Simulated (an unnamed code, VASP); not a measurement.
ZnS: VASP beside the unnamed code

```
Zn S
1.0
    14.30000    0.00000    0.00000
     0.00000   13.20000    0.00000
     0.00000    0.00000   16.20000
Zn S
7 7
Direct
  0.50609 0.46206 0.38285
  0.44842 0.44369 0.69443
  0.35767 0.62436 0.39033
  0.58843 0.67953 0.34729
  0.54743 0.39029 0.54643
  0.31559 0.53188 0.55996
  0.70643 0.54810 0.43098
  0.40614 0.40604 0.47834
  0.25358 0.65322 0.47895
  0.64960 0.39666 0.42411
  0.71909 0.70923 0.40763
  0.59051 0.39305 0.67556
  0.46841 0.59868 0.29481
  0.30816 0.49961 0.69370
```

Alike in both runs: functional PBE; k mesh 1 × 1 × 1; occupations gaussian, width 0.05 eV; collinear spin.

The unnamed code relaxed the structure, and its values are those at the end. VASP's run is a single point on that final structure, the one shown.

```csv
,VASP,unnamed code
version,VASP 6.6.1,unnamed code
potentials or method,"VASP PAW PBE potentials, release 64 (Zn, S)","scalar-relativistic, plane waves, PAW"
plane-wave cutoff (eV),520,420
valence electrons in the cell,126,126
```

|  | VASP | unnamed code | unnamed code less VASP |
| --- | --- | --- | --- |
| gap on the k mesh at the Fermi level (eV) | 1.70 | 1.70 | -0.003 |
| rms of the force components (eV/Å) | 0.014 | 0.004 | -0.0096 |
| net moment per atom (μB) | 0.00 | 0.00 | 0.000 |

The unnamed code's warnings: seeded moment not kept, xc potential rough in thin density.

How long it took:

|  | VASP | unnamed code |
| --- | --- | --- |
| wall time | not given | 295 s |
| run on | 1 core | 4 threads |
| processor | Intel Xeon 8259CL | Intel Xeon 6975P-C (Granite Rapids) |
| launch command | `mpirun -np 1 vasp_gam > vasp.out` | `dft run input.yaml --threads 4 --pin off --max-ram 11264MiB --backend cpu --events-out ev --progress --plain --runs-dir out` |

Each run was timed once on a host shared with other jobs, which can slow it. The unnamed code's time covers its whole relaxation, of 28 steps. The unnamed code was a development build. These times show the scale of the cost.
